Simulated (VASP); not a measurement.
# B3As4 (Pm-3m) in VASP: single point with PBE

Aim: the single point of B3As4 with PBE.

Program: VASP 6.6.1. These are calculated values, not measurements. Logs are shortened: lines on timing, memory, paths and dates and some standing lists are left out, and cuts for length are marked.

## Step 1: The cell of the first run

The structure is cubic, space group Pm-3m (No. 221). The conventional cell has a = 4.592 Å, b = 4.592 Å, c = 4.592 Å, α = 90.00°, β = 90.00°, γ = 90.00°. Within 3.0 Å of B (site symmetry 4/mmm) lie 6 As at 2.30 Å. Within 3.0 Å of As (site symmetry m-3m) lie 6 B at 2.30 Å. As (site symmetry 4/mmm) has 4 B at 2.30 Å within 3.0 Å.

The cell was generated, and may not be a known phase.

## Step 2: Single point, PBE

INCAR

```
PREC = Accurate
ENCUT = 500
EDIFF = 1E-6
ISMEAR = 0
SIGMA = 0.2
LREAL = False
LASPH = True
NELM = 120
ALGO = Normal
ISIF = 2
LWAVE = False
LCHARG = False
GGA = PE
NBANDS = 24
GGA_COMPAT = False
```

KPOINTS

```
Automatic mesh
0
Gamma
  4 4 4
```

POSCAR

```
B3As4
1.0
    4.5917731682      0.0000000000      0.0000000000
    0.0000000000      4.5917731682      0.0000000000
    0.0000000000      0.0000000000      4.5917731682
B As
3 4
Direct
    0.5000000000      0.5000000000      0.0000000000
    0.0000000000      0.5000000000      0.5000000000
    0.5000000000      0.0000000000      0.5000000000
    0.5000000000      0.5000000000      0.5000000000
    0.5000000000      0.0000000000      0.0000000000
    0.0000000000      0.5000000000      0.0000000000
    0.0000000000      0.0000000000      0.5000000000
```

Potentials or basis: VASP PAW PBE potentials, release 64 (B, As).

Command:

```console
$ cat potpaw_PBE.64/B/POTCAR potpaw_PBE.64/As/POTCAR > POTCAR
$ mpirun -np 1 vasp_std > vasp.out
```

OUTCAR:

```text
PREC = Accurate
   ENCUT = 500
   EDIFF = 1E-6
   ISMEAR = 0
   LREAL = False
   LASPH = True
   NELM = 120
   ISIF = 2
   GGA = PE

 ion  position               nearest neighbor table
   1  0.500  0.500  0.000-   4 2.30   5 2.30   6 2.30   4 2.30   5 2.30   6 2.30
   2  0.000  0.500  0.500-   4 2.30   6 2.30   7 2.30   6 2.30   7 2.30   4 2.30
   3  0.500  0.000  0.500-   4 2.30   5 2.30   7 2.30   5 2.30   4 2.30   7 2.30
   4  0.500  0.500  0.500-   1 2.30   2 2.30   3 2.30   1 2.30   3 2.30   2 2.30
   5  0.500  0.000  0.000-   1 2.30   3 2.30   3 2.30   1 2.30
   6  0.000  0.500  0.000-   1 2.30   2 2.30   2 2.30   1 2.30
   7  0.000  0.000  0.500-   2 2.30   3 2.30   2 2.30   3 2.30

  LATTYP: Found a simple cubic cell.
 ALAT       =     4.5917731682

  Lattice vectors:

 A1 = (   4.5917731682,   0.0000000000,   0.0000000000)
 A2 = (   0.0000000000,   4.5917731682,   0.0000000000)
 A3 = (   0.0000000000,   0.0000000000,   4.5917731682)

Analysis of symmetry for initial positions (statically):
=====================================================================
 Subroutine PRICEL returns:
 Original cell was already a primitive cell.

 Routine SETGRP: Setting up the symmetry group for a
 simple cubic supercell.

 Subroutine GETGRP returns: Found 48 space group operations
 (whereof 48 operations were pure point group operations)
 out of a pool of 48 trial point group operations.

The static configuration has the point symmetry O_h .

Analysis of symmetry for dynamics (positions and initial velocities):
=====================================================================
 Subroutine PRICEL returns:
 Original cell was already a primitive cell.

 Routine SETGRP: Setting up the symmetry group for a
 simple cubic supercell.

 Subroutine GETGRP returns: Found 48 space group operations
 (whereof 48 operations were pure point group operations)
 out of a pool of 48 trial point group operations.

The dynamic configuration has the point symmetry O_h .

 Subroutine INISYM returns: Found 48 space group operations
 (whereof 48 operations are pure point group operations),
 and found     1 'primitive' translations

----------------------------------------------------------------------------------------

                                     Primitive cell

  volume of cell :      96.8147

  direct lattice vectors                    reciprocal lattice vectors
[... 87 lines left out ...]
   NFREE  =      0    steps in history (QN), initial steepest desc. (CG)
   ISIF   =      2    stress and relaxation
   ISYM   =      2    0-nonsym 1-usesym 2-fastsym
   POTIM  = 0.5000    time-step for ionic-motion
   TEBEG  =    0.0;   TEEND  =   0.0 temperature during run
   PSTRESS=    0.0 pullay stress
   NELECT =      29.0000    total number of electrons
   NUPDOWN=      -1.0000    fix difference up-down
   EMIN   =  10.00;   EMAX   =-10.00  energy-range for DOS
   EFERMI =   0.00;   METHOD = LEGACY
   ISMEAR =     0;   SIGMA  =   0.20  broadening in eV -4-tet -1-fermi 0-gaus
   EFERMI_NEDOS =   21; number of points for ismear=-14 and -15
   IALGO  =     38    algorithm
   IMIX   =      4    mixing-type and parameters
     AMIX     =   0.40;   BMIX     =  1.00
     AMIX_MAG =   1.60;   BMIX_MAG =  1.00
  volume/ion in A,a.u.               =      13.83        93.33
  Fermi-wavevector in a.u.,A,eV,Ry     =   1.095369  2.069947 16.324719  1.199833
  Thomas-Fermi vector in A             =   2.231691
   LORBIT       =      0    0 simple, 1 ext, 2 COOP (PROOUT), +10 PAW based schemes
   GGA     = PE    functional components
   LHFCALC =     F    Hartree Fock is set to
   AEXX    =    0.0000 exact exchange contribution
   IVDW    =     0    specifies the selected vdW correction
   LEPSILON=     F    determine dielectric tensor
   LRPA    =     F    only Hartree local field effects (RPA)
 non-spin polarized calculation
 Gauss-broadening in eV      SIGMA  =   0.20
  energy-cutoff  :      500.00
  volume of cell :       96.81
 maximum number of plane-waves:      2517
 NGX is ok and might be reduce to    36

 number of electron      29.0000005 magnetization

 Free energy of the ion-electron system (eV)
  ---------------------------------------------------
  ext. energy  EPLUGINS =         0.00000000
  ---------------------------------------------------
  free energy    TOTEN  =       -32.59051668 eV

  energy without entropy =      -32.44201176  energy(sigma->0) =      -32.51626422

 E-fermi :   6.7229     XC(G=0): -11.0511

 val. band max:        6.7112447229   @ k =   0.5000   0.2500   0.0000
 cond. band min:       6.7872231288   @ k =   0.5000   0.0000   0.0000
 fundamental gap:      0.0759784058
 Fermi energy:         6.7228944822

 k-point     1 :       0.0000    0.0000    0.0000
  band No.  band energies     occupation
      1      -8.9122      2.00000
      2      -3.8979      2.00000
      3      -3.8979      2.00000
      4      -3.3253      2.00000
      5      -0.8193      2.00000
      6      -0.8193      2.00000
[... 259 lines left out ...]
     23      10.0420      0.00000
     24      10.0420      0.00000

------------------------ aborting loop because EDIFF is reached ----------------------------------------

  FORCE on cell =-STRESS in cart. coord.  units (eV):
  Direction    XX          YY          ZZ          XY          YZ          ZX
  --------------------------------------------------------------------------------------
  -------------------------------------------------------------------------------------
  Total        0.2124014      0.2124014      0.2124014     -0.0000000     -0.0000000     -0.0000000
  in kB        3.5150107      3.5150107      3.5150107     -0.0000000     -0.0000000     -0.0000000
  external PRESSURE =       3.5150107 kB  Pullay stress =       0.0000000 kB

 VOLUME and BASIS-vectors are now :
 -----------------------------------------------------------------------------
  energy-cutoff  :      500.00
  volume of cell :       96.81
      direct lattice vectors                 reciprocal lattice vectors
     4.591773168  0.000000000  0.000000000     0.217780793  0.000000000  0.000000000
     0.000000000  4.591773168  0.000000000     0.000000000  0.217780793  0.000000000
     0.000000000  0.000000000  4.591773168     0.000000000  0.000000000  0.217780793

 POSITION                                       TOTAL-FORCE (eV/Angst)
 -----------------------------------------------------------------------------------
      2.29589      2.29589      0.00000         0.000000      0.000000      0.000000
      0.00000      2.29589      2.29589         0.000000      0.000000      0.000000
      2.29589      0.00000      2.29589         0.000000      0.000000      0.000000
      2.29589      2.29589      2.29589         0.000000      0.000000      0.000000
      2.29589      0.00000      0.00000         0.000000      0.000000      0.000000
      0.00000      2.29589      0.00000         0.000000      0.000000      0.000000
      0.00000      0.00000      2.29589         0.000000      0.000000      0.000000
 -----------------------------------------------------------------------------------
    total drift:                                0.000000      0.000000      0.000000

  FREE ENERGIE OF THE ION-ELECTRON SYSTEM (eV)
  ---------------------------------------------------
  free  energy   TOTEN  =       -32.5905166845 eV

  energy  without entropy=      -32.4420117641  energy(sigma->0) =      -32.51626422
```

It took 20 s on 1 thread of Intel Xeon 8481C, shared host; peak memory 0.21 GiB.

Results:

```yaml
Free_energy: -32.5905 eV
Pressure: 0.4 GPa
Band_gap_on_the_k_mesh: zero (an odd number of electrons rules out a gap without spin polarisation)
```

Levels at points of the mesh, in eV from the Fermi level:
```csv
k point,band 12,band 13,band 14,band 15,band 16,band 17
"(0.00, 0.00, 0.00)",-3.36,-2.43,-2.43,-2.43,0.51,1.74
"(0.50, 0.00, 0.00)",-2.35,-2.35,-1.20,0.06,0.06,0.27
"(0.50, 0.50, 0.00)",-1.82,-0.30,0.10,0.44,0.44,1.87
"(0.50, 0.50, 0.50)",1.00,1.00,1.37,1.37,1.37,1.38
```

Caveat: an odd number of electrons without spin polarisation forces a metal; a magnetic or distorted state may lie lower.

The gap in the log of VASP goes by the Fermi energy; the results here count the filled bands.